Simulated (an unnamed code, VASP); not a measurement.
P in VASP and in the unnamed code

POSCAR

```
P
1.0
    0.0000000000      3.1559886380      3.1559886380
    3.1559886380      0.0000000000      3.1559886380
    3.1559886380      3.1559886380      0.0000000000
P
2
Direct
    0.5000000000      0.5000000000      0.5000000000
    0.7500000000      0.7500000000      0.7500000000
```

Contents of INCAR.step1:

```
ALGO = Normal
EDIFF = 1E-4
ENCUT = 600
GGA = PE
ISMEAR = 0
LASPH = True
LCHARG = False
LREAL = False
LWAVE = True
NELM = 80
PREC = Accurate
SIGMA = 0.1
```

File INCAR.step2:

```
ALGO = Normal
EDIFF = 1E-7
EDIFFG = -0.04
ENCUT = 600
IBRION = 2
ISIF = 3
ISMEAR = 0
ISTART = 1
LASPH = True
LCHARG = False
LMIXTAU = True
LREAL = False
LWAVE = False
METAGGA = R2SCAN
NELM = 80
NSW = 90
PREC = Accurate
SIGMA = 0.1
```

Contents of KPOINTS:

```
k-points
0
Gamma
  6 6 6
```

Input for the unnamed code:

```yaml
crystal:
  lattice:
    - [0.0, 3.155988638, 3.155988638]
    - [3.155988638, 0.0, 3.155988638]
    - [3.155988638, 3.155988638, 0.0]
  atoms:
    - { symbol: P, position: [0.5, 0.5, 0.5] }
    - { symbol: P, position: [0.75, 0.75, 0.75] }
basis:
  ecutwfc: 500
kpoints:
  mp_grid: { grid: [6, 6, 6] }
hamiltonian:
  xc: r2scan
scf:
  occupations: { method: gaussian, width: 0.1 }
  lower_state_search: "off"
output:
  forces: true
  stress: true
  eigenvalues: true
relax:
  adjacent_minimum: "off"
  f_tol: 0.04
  max_steps: 70
  cell: { stress_tol: 0.4 }
```

Alike in both runs: task relaxation of cell and atoms; functional r2SCAN; k mesh 6 × 6 × 6; occupations gaussian, width 0.1 eV; no spin polarisation.

|  | VASP | unnamed code |
| --- | --- | --- |
| version | VASP 6.6.1 | unnamed code |
| potentials or method | VASP PAW PBE potentials, release 64 (P), cutoff 600 eV | scalar-relativistic, plane waves, PAW |
| valence electrons in the cell | 10 | 10 |

|  | VASP | unnamed code | unnamed code less VASP |
| --- | --- | --- | --- |
| gap on the k mesh at the Fermi level, each at its own relaxed structure (eV) | none | none | - |
| relaxed volume (Å³/atom) | 20.84 | 20.86 | +0.029 |
| relaxed cell length with the largest relative difference (Å) | 3.892 | 3.893 | +0.0018 |

VASP's potentials were made for PBE, not for r2SCAN. A gap of «none» marks a metal or a gap that the smearing closes.

Noted on VASP's run: the volume moved by over 15 %.
